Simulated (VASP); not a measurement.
# Rb2NaInAs2 (P1) in VASP: single point with PBE

Aim: the single point of Rb2NaInAs2 with PBE.

Everything below comes from runs of VASP 6.6.1. Logs are shortened: lines on timing, memory, paths and dates and some standing lists are left out, and cuts for length are marked.

### 1 The cell of the first run

The typed cell holds 12 atoms: a = 6.992 Å, b = 6.978 Å, c = 9.374 Å, α = 67.50°, β = 112.73°, γ = 91.35°.

### 2 Single point, PBE

File INCAR:

```
  ALGO = Normal
  EDIFF = 1E-6
  ENCUT = 500
  GGA = PE
  GGA_COMPAT = False
  ISIF = 2
  ISMEAR = -1
  LASPH = True
  LCHARG = False
  LREAL = False
  LWAVE = False
  NBANDS = 60
  NELM = 120
  PREC = Accurate
  SIGMA = 0.1
```

File KPOINTS:

```
Automatic mesh
0
Gamma
  3 3 3
  0.5 0.5 0.5
```

File POSCAR:

```
Rb2NaInAs2
1.0
   -0.0826522600     -0.0190588900      6.9913078200
    6.9774131400      0.0067090600     -0.0825060800
    3.5376072900      7.9185843800     -3.5583852400
Na As In Rb
2 4 2 4
Direct
    0.2573440000      0.9665700000      0.0181810000
    0.7509680000      0.0023110000      0.9912610000
    0.5992770000      0.6297510000      0.1918750000
    0.3884740000      0.3825560000      0.7895050000
    0.8973280000      0.8310060000      0.7909740000
    0.0855880000      0.1853700000      0.1960820000
    0.7653640000      0.5121540000      0.0003980000
    0.2695060000      0.5103440000      0.0048940000
    0.8292040000      0.4161380000      0.6461540000
    0.1751540000      0.5829540000      0.3605490000
    0.6854090000      0.0632220000      0.3538180000
    0.3416440000      0.9257960000      0.6557080000
```

Potentials or basis: VASP PAW PBE potentials, release 64 (Na_pv, As, In_d, Rb_sv).

The run is started by

```sh
$ cat potpaw_PBE.64/Na_pv/POTCAR potpaw_PBE.64/As/POTCAR potpaw_PBE.64/In_d/POTCAR potpaw_PBE.64/Rb_sv/POTCAR > POTCAR
$ mpirun -np 1 vasp_std > vasp.out
```

OUTCAR:

```text
EDIFF = 1E-6
   ENCUT = 500
   GGA = PE
   ISIF = 2
   ISMEAR = -1
   LASPH = True
   LREAL = False
   NELM = 120
   PREC = Accurate

 ion  position               nearest neighbor table
   1  0.257  0.967  0.018-   8 3.24  10 3.55  11 3.68  12 3.78   9 3.87
   2  0.751  0.002  0.991-   7 3.39  12 3.55   9 3.64  10 3.75  11 3.78
   3  0.599  0.630  0.192-   8 2.64   7 2.83   9 3.59  11 3.62  10 3.68  11 3.81  10 3.82  12 4.24

   4  0.388  0.383  0.790-   8 2.88   7 2.98  10 3.39  12 3.49   9 3.59   9 3.78  12 3.81
   5  0.897  0.831  0.791-   7 2.76   8 2.93  11 3.46  12 3.58   9 3.59  12 3.74   9 3.75
   6  0.086  0.185  0.196-   7 2.73   8 2.92  11 3.59  10 3.59  12 3.64  10 3.85  11 3.86   9 4.36

   7  0.765  0.512  0.000-   6 2.73   5 2.76   3 2.83   4 2.98   2 3.39   8 3.48   8 3.51  12 3.66
                            10 3.69  11 3.81   9 3.81
   8  0.270  0.510  0.005-   3 2.64   4 2.88   6 2.92   5 2.93   1 3.24   7 3.48   7 3.51  12 3.65
                            11 3.76  10 3.85   9 3.85
   9  0.829  0.416  0.646-   5 3.59   4 3.59   3 3.59   2 3.64   5 3.75   4 3.78   7 3.81   8 3.85
                             1 3.87  10 4.11  11 4.18  11 4.19  10 4.22   6 4.36  12 4.77  12 4.96
  10  0.175  0.583  0.361-   4 3.39   1 3.55   6 3.59   3 3.68   7 3.69   2 3.75   3 3.82   8 3.85
                             6 3.85   9 4.11  12 4.14   9 4.22  12 4.25  11 4.81  11 4.84  11 4.93
  11  0.685  0.063  0.354-   5 3.46   6 3.59   3 3.62   1 3.68   8 3.76   2 3.78   7 3.81   3 3.81
                             6 3.86   9 4.18   9 4.19  12 4.22  12 4.25  10 4.81  10 4.84  10 4.93
  12  0.342  0.926  0.656-   4 3.49   2 3.55   5 3.58   6 3.64   8 3.65   7 3.66   5 3.74   1 3.78
                             4 3.81  10 4.14  11 4.22   3 4.24  11 4.25  10 4.25   9 4.77   9 4.96

  LATTYP: Found a triclinic cell.
 ALAT       =     6.9779041546
 B/A-ratio  =     1.3987875699
 C/A-ratio  =     1.3371821467
 COS(alpha) =     0.0010604798
 COS(beta)  =     0.3811264558
 COS(gamma) =     0.6979664075

  Lattice vectors:

 A1 = (   6.9774131400,   0.0067090600,  -0.0825060800)
 A2 = (   6.8947608800,  -0.0123498300,   6.9088017400)
 A3 = (   3.5224581100,  -7.8928164300,  -3.5154286600)

Analysis of symmetry for initial positions (statically):
=====================================================================
 Subroutine PRICEL returns:
 Original cell was already a primitive cell.

 Routine SETGRP: Setting up the symmetry group for a
 triclinic supercell.

 Subroutine GETGRP returns: Found  1 space group operations
 (whereof  1 operations were pure point group operations)
 out of a pool of  2 trial point group operations.

The static configuration has the point symmetry C_1 .

Analysis of symmetry for dynamics (positions and initial velocities):
=====================================================================
 Subroutine PRICEL returns:
 Original cell was already a primitive cell.

 Routine SETGRP: Setting up the symmetry group for a
 triclinic supercell.

 Subroutine GETGRP returns: Found  1 space group operations
 (whereof  1 operations were pure point group operations)
 out of a pool of  2 trial point group operations.

The dynamic configuration has the point symmetry C_1 .

 Subroutine INISYM returns: Found  1 space group operations
 (whereof  1 operations are pure point group operations),
 and found     1 'primitive' translations

----------------------------------------------------------------------------------------

                                     Primitive cell

  volume of cell :     385.5928

  direct lattice vectors                    reciprocal lattice vectors
    -0.082652260 -0.019058890  6.991307820     0.001632442  0.063633061  0.143227523
     6.977413140  0.006709060 -0.082506080     0.143398536 -0.063378759  0.001522503
     3.537607290  7.918584380 -3.558385240    -0.000117566  0.126492052  0.000343438

  length of vectors
     6.991822343  6.977904155  9.374473289     0.156735301  0.156787516  0.126492573

  position of ions in fractional coordinates (direct lattice)
     0.257344000  0.966570000  0.018181000
     0.750968000  0.002311000  0.991261000
     0.599277000  0.629751000  0.191875000
     0.388474000  0.382556000  0.789505000
     0.897328000  0.831006000  0.790974000
     0.085588000  0.185370000  0.196082000
     0.765364000  0.512154000  0.000398000
     0.269506000  0.510344000  0.004894000
[... 35 lines left out ...]
  Length of vectors
     0.052245100  0.052262505  0.042164191

  Shift w.r.t. Gamma in fractional coordinates (k-lattice)
     0.500000000  0.500000000  0.500000000

 Subroutine IBZKPT returns following result:
 ===========================================

 Found     14 irreducible k-points:

 Following reciprocal coordinates:
            Coordinates               Weight
  0.166667  0.166667  0.166667      2.000000
  0.500000  0.166667  0.166667      2.000000
 -0.166667  0.166667  0.166667      2.000000
  0.166667  0.500000  0.166667      2.000000
  0.500000  0.500000  0.166667      2.000000
 -0.166667  0.500000  0.166667      2.000000
  0.166667 -0.166667  0.166667      2.000000
  0.500000 -0.166667  0.166667      2.000000
 -0.166667 -0.166667  0.166667      2.000000
  0.166667  0.166667  0.500000      2.000000
  0.500000  0.166667  0.500000      2.000000
 -0.166667  0.166667  0.500000      2.000000
  0.166667  0.500000  0.500000      2.000000
  0.500000  0.500000  0.500000      1.000000
   k-points           NKPTS =     14   k-points in BZ     NKDIM =     14   number of bands    NBANDS=     60
   number of dos      NEDOS =    301   number of ions     NIONS =     12
   total plane-waves  NPLWV = 204120
   dimension x,y,z NGX =    54 NGY =   54 NGZ =   70
   dimension x,y,z NGXF=   108 NGYF=  108 NGZF=  140
   ions per type =               2   4   2   4
   NGX,Y,Z   is equivalent  to a cutoff of  12.84, 12.87, 12.41 a.u.
   NGXF,Y,Z  is equivalent  to a cutoff of  25.68, 25.73, 24.83 a.u.
 SYSTEM =  unknown system
   PREC   = accura    normal or accurate (medium, high low for compatibility)
   ISTART =      0    job   : 0-new  1-cont  2-samecut
   ICHARG =      2    charge: 1-file 2-atom 10-const
   ISPIN  =      1    spin polarized calculation?
   LNONCOLLINEAR =      F non collinear calculations
   LSORBIT =      F    spin-orbit coupling
   LASPH  =      T    aspherical Exc in radial PAW
   ENCUT  =  500.0 eV  36.75 Ry    6.06 a.u.  12.75 12.72 17.09*2*pi/ulx,y,z
   NELM   =    120;   NELMIN=  2; NELMDL= -5     # of ELM steps
   EDIFF  = 0.1E-05   stopping-criterion for ELM
   LREAL  =      F    real-space projection
   EDIFFG = 0.1E-04   stopping-criterion for IOM
   NSW    =      0    number of steps for IOM
   IBRION =     -1    ionic relax: 0-MD 1-quasi-New 2-CG
   NFREE  =      0    steps in history (QN), initial steepest desc. (CG)
   ISIF   =      2    stress and relaxation
   ISYM   =      2    0-nonsym 1-usesym 2-fastsym
   POTIM  = 0.5000    time-step for ionic-motion
   TEBEG  =    0.0;   TEEND  =   0.0 temperature during run
   PSTRESS=    0.0 pullay stress
   NELECT =      96.0000    total number of electrons
   NUPDOWN=      -1.0000    fix difference up-down
   EMIN   =  10.00;   EMAX   =-10.00  energy-range for DOS
   EFERMI =   0.00;   METHOD = LEGACY
   ISMEAR =    -1;   SIGMA  =   0.10  broadening in eV -4-tet -1-fermi 0-gaus
   EFERMI_NEDOS =   21; number of points for ismear=-14 and -15
   IALGO  =     38    algorithm
   IMIX   =      4    mixing-type and parameters
     AMIX     =   0.40;   BMIX     =  1.00
     AMIX_MAG =   1.60;   BMIX_MAG =  1.00
  volume/ion in A,a.u.               =      32.13       216.84
  Fermi-wavevector in a.u.,A,eV,Ry     =   1.029885  1.946201 14.431211  1.060664
  Thomas-Fermi vector in A             =   2.163956
   LORBIT       =      0    0 simple, 1 ext, 2 COOP (PROOUT), +10 PAW based schemes
   GGA     = PE    functional components
   LHFCALC =     F    Hartree Fock is set to
   AEXX    =    0.0000 exact exchange contribution
   IVDW    =     0    specifies the selected vdW correction
   LEPSILON=     F    determine dielectric tensor
   LRPA    =     F    only Hartree local field effects (RPA)
 non-spin polarized calculation
  energy-cutoff  :      500.00
  volume of cell :      385.59
 maximum number of plane-waves:      9833
 NGX is ok and might be reduce to    54
   NGX = 25   NGY = 25   NGZ = 35

 number of electron      95.9999998 magnetization

 Free energy of the ion-electron system (eV)
  ---------------------------------------------------
  ext. energy  EPLUGINS =         0.00000000
  ---------------------------------------------------
  free energy    TOTEN  =       -35.67734395 eV

  energy without entropy =      -35.67487047  energy(sigma->0) =      -35.67610721

 E-fermi :   2.6515     XC(G=0):  -8.1408

 val. band max:        2.0000044347   @ k =  -0.1667   0.1667   0.5000
 cond. band min:       3.2779266394   @ k =   0.5000   0.5000   0.5000
 fundamental gap:      1.2779222046
 Fermi energy:         2.6514929723

 k-point     1 :       0.1667    0.1667    0.1667
  band No.  band energies     occupation
      1     -25.3437      2.00000
      2     -25.3048      2.00000
      3     -25.1840      2.00000
      4     -25.1521      2.00000
      5     -21.6329      2.00000
      6     -21.5975      2.00000
[... 871 lines left out ...]
     59       6.0886      0.00000
     60       6.1125      0.00000

------------------------ aborting loop because EDIFF is reached ----------------------------------------

  FORCE on cell =-STRESS in cart. coord.  units (eV):
  Direction    XX          YY          ZZ          XY          YZ          ZX
  --------------------------------------------------------------------------------------
  -------------------------------------------------------------------------------------
  Total       -0.4922297      0.6854806     -1.0512709     -0.2091454      0.8135629      0.8513802
  in kB       -2.0452646      2.8482417     -4.3681377     -0.8690206      3.3804367      3.5375713
  external PRESSURE =      -1.1883869 kB  Pullay stress =       0.0000000 kB

 VOLUME and BASIS-vectors are now :
 -----------------------------------------------------------------------------
  energy-cutoff  :      500.00
  volume of cell :      385.59
      direct lattice vectors                 reciprocal lattice vectors
    -0.082652260 -0.019058890  6.991307820     0.001632442  0.063633061  0.143227523
     6.977413140  0.006709060 -0.082506080     0.143398536 -0.063378759  0.001522503
     3.537607290  7.918584380 -3.558385240    -0.000117566  0.126492052  0.000343438

 POSITION                                       TOTAL-FORCE (eV/Angst)
 -----------------------------------------------------------------------------------
      6.78721      0.14555      1.65473         0.546583     -0.337746     -0.069376
      3.46075      7.83509      1.72277         0.199462     -0.016761     -0.072010
      5.02328      1.51218      3.45501        -0.058200      0.217987      0.379768
      5.43010      6.24692     -0.12498         0.389870      0.839479      0.097422
      8.52226      6.25187      3.39034        -0.257526      0.533382      0.168180
      1.97999      1.55230     -0.11466         0.236145     -0.161277      0.423902
      3.51166     -0.00800      5.30722        -0.396465     -0.356810     -0.268099
      3.55592      0.03704      1.82468        -0.806905     -0.495321     -0.558102
      5.12087      5.10361      3.46362         0.025405      0.164615     -0.004994
      5.32851      2.85561     -0.10651        -0.036502     -0.110492      0.013397
      1.63614      2.78910      3.52767         0.030014     -0.159988     -0.012203
      8.75106      5.19198     -0.02111         0.128119     -0.117067     -0.097885
 -----------------------------------------------------------------------------------
    total drift:                               -0.000072      0.001117      0.000191

  FREE ENERGIE OF THE ION-ELECTRON SYSTEM (eV)
  ---------------------------------------------------
  free  energy   TOTEN  =       -35.6773439510 eV

  energy  without entropy=      -35.6748704727  energy(sigma->0) =      -35.67610721
```

Run time: 9.5 min. Hardware: 1 thread of Intel Xeon 8481C, shared host; peak memory 0.66 GiB.

Results:

```yaml
Free_energy: -35.6773 eV
Pressure: -0.1 GPa
Largest_force: 1.099 eV/Å
Band_gap_on_the_k_mesh: 1.28 eV (least direct gap 1.39 eV)
```

Forces on the atoms (eV/Å):
```
Na   0.547 -0.338 -0.069
Na   0.199 -0.017 -0.072
As  -0.058  0.218  0.380
As   0.390  0.839  0.097
As  -0.258  0.533  0.168
As   0.236 -0.161  0.424
In  -0.396 -0.357 -0.268
In  -0.807 -0.495 -0.558
Rb   0.025  0.165 -0.005
Rb  -0.037 -0.110  0.013
Rb   0.030 -0.160 -0.012
Rb   0.128 -0.117 -0.098
```

Caveat: spin-orbit coupling is left out, which moves the levels of the heavy elements; a shifted mesh leaves out Γ, where band edges can lie; forces of over 1 eV/Å act on the atoms, so gaps and moduli don't describe the material at rest.
